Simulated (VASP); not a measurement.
# TePt (P-6m2) in VASP: further runs, part 2 of 2

VASP 6.6.1.

## 4. Single point, LDA+U, collinear spin, zero start

Contents of INCAR:

```
SYSTEM = TePt
  ALGO = Normal
  EDIFF = 1E-6
  ENCUT = 500
  GGA = CA
  GGA_COMPAT = .False.
  ISIF = 2
  ISMEAR = 0
  ISPIN = 2
  LASPH = .True.
  LCHARG = .False.
  LDAU = .True.
  LDAUJ = 0 0
  LDAUL = 2 -1
  LDAUPRINT = 1
  LDAUTYPE = 2
  LDAUU = 7 0
  LMAXMIX = 4
  LORBIT = 11
  LREAL = .False.
  LWAVE = .False.
  MAGMOM = 0 0
  NBANDS = 19
  NELM = 200
  PREC = Accurate
  SIGMA = 0.05
```

Contents of KPOINTS:

```
k-points
0
Gamma
  6 6 5
  0 0 0
```

Contents of POSCAR:

```
TePt
1.0
    3.9548758500      0.0000000000      0.0000000000
   -1.9774379300      3.4250229600      0.0000000000
    0.0000000000      0.0000000000      3.8597628900
Pt Te
1 1
Direct
    0.0000000000      0.0000000000      0.0000000000
    0.6666666667      0.3333333333      0.5000000000
```

Potentials or basis: VASP PAW LDA potentials, release 64 (Pt, Te).

Started as:

```bash
> cat potpaw_LDA.64/Pt/POTCAR potpaw_LDA.64/Te/POTCAR > POTCAR
> mpirun -np 1 vasp_std > vasp.out
```

OUTCAR:

```text
SYSTEM = TePt
   EDIFF = 1E-6
   ENCUT = 500
   GGA = CA
   ISIF = 2
   ISMEAR = 0
   ISPIN = 2
   LASPH = .True.
   LORBIT = 11
   LREAL = .False.
   NELM = 200
   PREC = Accurate

 ion  position               nearest neighbor table
   1  0.000  0.000  0.000-   2 2.99   2 2.99   2 2.99   2 2.99   2 2.99   2 2.99
   2  0.667  0.333  0.500-   1 2.99   1 2.99   1 2.99   1 2.99   1 2.99   1 2.99

  LATTYP: Found a hexagonal cell.
 ALAT       =     3.9548758500
 C/A-ratio  =     0.9759504562

  Lattice vectors:

 A1 = (   3.9548758500,   0.0000000000,   0.0000000000)
 A2 = (  -1.9774379300,   3.4250229600,   0.0000000000)
 A3 = (   0.0000000000,   0.0000000000,   3.8597628900)

Analysis of symmetry for initial positions (statically):
=====================================================================
 Subroutine PRICEL returns:
 Original cell was already a primitive cell.

 Routine SETGRP: Setting up the symmetry group for a
 hexagonal supercell.

 Subroutine GETGRP returns: Found 12 space group operations
[... 695 lines left out ...]
      5       3.1301      1.00000
      6       3.1301      1.00000
[... 439 lines left out ...]
      6       3.1985      1.00000
[... 11 lines left out ...]
     18      21.7874      0.00000
     19      23.4260      0.00000

------------------------ aborting loop because EDIFF is reached ----------------------------------------

  FORCE on cell =-STRESS in cart. coord.  units (eV):
  Direction    XX          YY          ZZ          XY          YZ          ZX
  --------------------------------------------------------------------------------------
  -------------------------------------------------------------------------------------
  Total       -5.5220512     -5.5220512     -7.7329954      0.0000000     -0.0000000      0.0000000
  in kB     -169.2209158   -169.2209163   -236.9743648      0.0000002     -0.0000000      0.0000000
  external PRESSURE =    -191.8053990 kB  Pullay stress =       0.0000000 kB

 VOLUME and BASIS-vectors are now :
 -----------------------------------------------------------------------------
  energy-cutoff  :      500.00
  volume of cell :       52.28
      direct lattice vectors                 reciprocal lattice vectors
     3.954875850  0.000000000  0.000000000     0.252852438  0.145984423  0.000000000
    -1.977437930  3.425022960  0.000000000     0.000000000  0.291968846  0.000000000
     0.000000000  0.000000000  3.859762890     0.000000000  0.000000000  0.259083272

 POSITION                                       TOTAL-FORCE (eV/Angst)
 -----------------------------------------------------------------------------------
      0.00000      0.00000      0.00000        -0.000000     -0.000000      0.000000
      1.97744      1.14167      1.92988         0.000000      0.000000      0.000000
 -----------------------------------------------------------------------------------
    total drift:                               -0.000000      0.000000      0.000000

  FREE ENERGIE OF THE ION-ELECTRON SYSTEM (eV)
  ---------------------------------------------------
  free  energy   TOTEN  =        -6.1422923512 eV

  energy  without entropy=       -6.1386838737  energy(sigma->0) =       -6.14048811

 total charge

# of ion       s       p       d       tot
------------------------------------------
    1        0.439   0.222   8.890   9.550
    2        1.435   1.671   0.048   3.154
--------------------------------------------------
tot          1.874   1.893   8.937  12.704

 magnetization (x)

# of ion       s       p       d       tot
------------------------------------------
    1        0.000   0.000   0.000   0.000
    2        0.000   0.000   0.000   0.000
--------------------------------------------------
tot          0.000   0.000   0.000   0.000
```

OSZICAR:

```text
N       E                     dE             d eps       ncg     rms          rms(c)
DAV:   1     0.734164520060E+02    0.73416E+02   -0.64786E+03  1620   0.699E+02
DAV:   2    -0.370048075918E+01   -0.77117E+02   -0.69398E+02  1892   0.150E+02
DAV:   3    -0.625162465252E+01   -0.25511E+01   -0.25180E+01  1959   0.271E+01
DAV:   4    -0.627789578331E+01   -0.26271E-01   -0.26263E-01  1819   0.305E+00
DAV:   5    -0.627841154317E+01   -0.51576E-03   -0.51576E-03  1828   0.420E-01    0.934E+00
DAV:   6    -0.610532327759E+01    0.17309E+00   -0.29161E-01  1629   0.487E+00    0.634E+00
DAV:   7    -0.612189628315E+01   -0.16573E-01   -0.12233E-01  1804   0.229E+00    0.370E+00
DAV:   8    -0.614097318028E+01   -0.19077E-01   -0.28422E-02  1694   0.123E+00    0.952E-01
DAV:   9    -0.614182915103E+01   -0.85597E-03   -0.46929E-03  1732   0.459E-01    0.473E-01
DAV:  10    -0.614221375551E+01   -0.38460E-03   -0.11767E-03  1729   0.227E-01    0.103E-01
DAV:  11    -0.614227727720E+01   -0.63522E-04   -0.10811E-04  1756   0.736E-02    0.303E-02
DAV:  12    -0.614228764460E+01   -0.10367E-04   -0.10482E-05  1813   0.257E-02    0.277E-02
DAV:  13    -0.614229010758E+01   -0.24630E-05   -0.19143E-06  1660   0.996E-03    0.272E-02
DAV:  14    -0.614229232873E+01   -0.22212E-05   -0.58269E-06  1683   0.184E-02    0.613E-03
DAV:  15    -0.614229235118E+01   -0.22451E-07   -0.16408E-07   867   0.234E-03
   1 F= -.61422924E+01 E0= -.61404881E+01  d E =-.360848E-02  mag=     0.0000
```

stdout:

```text
POSCAR found type information on POSCAR PtTe
 POSCAR found :  2 types and       2 ions
 scaLAPACK will be used
 LDA part: xc-table for (Slater(with rela. corr.)+CA(PZ))
 , standard interpolation
 POSCAR, INCAR and KPOINTS ok, starting setup
 FFT: planning ... GRIDC
 FFT: planning ... GRID_SOFT
 FFT: planning ... GRID
 WAVECAR not read
 entering main loop
```

It took 27 s on 1 thread of Intel Xeon 8481C, shared host; peak memory 0.17 GiB.

What came out:

- Free energy: -6.1423 eV
- Pressure: -19.2 GPa
- Band gap on the k mesh: zero (filled and empty bands overlap)
- Net moment: 0.00 μB per cell
- Valence electrons inside the program's atomic spheres: Pt 9.55; Te 3.15

Stress tensor (GPa, compression positive):
```
-16.92   0.00   0.00
  0.00 -16.92   0.00
  0.00   0.00 -23.70
```

Eigenvalues of the final occupation matrices:
| site | spin | trace | eigenvalues |
| --- | --- | --- | --- |
| site 1 d | 1 | 4.48 | 0.84 0.84 0.93 0.93 0.95 |
| site 1 d | 2 | 4.48 | 0.84 0.84 0.93 0.93 0.95 |

Caveat: the stress differs along the axes, from -24 to -17 GPa; spin-orbit coupling is left out, which moves the levels of the heavy elements; the U is typed as a test and isn't derived for this compound.

## 5. Summary

```tsv
spin	fixed moment (μB)	pressure (GPa)	moment (μB)
collinear	2.0	-13.1	2.00
collinear, zero start	0.0	-19.2	0.00
collinear, zero start	-	-19.2	0.00
```

Alike in all rows: task single point; level LDA+U; potentials or basis VASP PAW LDA potentials, release 64 (Pt, Te); Pt d U = 7.0 eV; cell as given; k mesh 6 × 6 × 5; cutoff (eV) 500; smearing gaussian 0.05 eV.

Caveats: spin-orbit coupling is left out, which moves the levels of the heavy elements; the U is typed as a test and isn't derived for this compound; the stress differs along the axes, from -24 to -17 GPa (at least some runs); the cell stands under tension (at least some runs); the total moment is fixed, so each spin has its own Fermi level and the state may be an excited one (at least some runs); the total moment is fixed, so each spin has its own Fermi level (at least some runs).

Absolute energies hang on the potentials; compare differences alone.
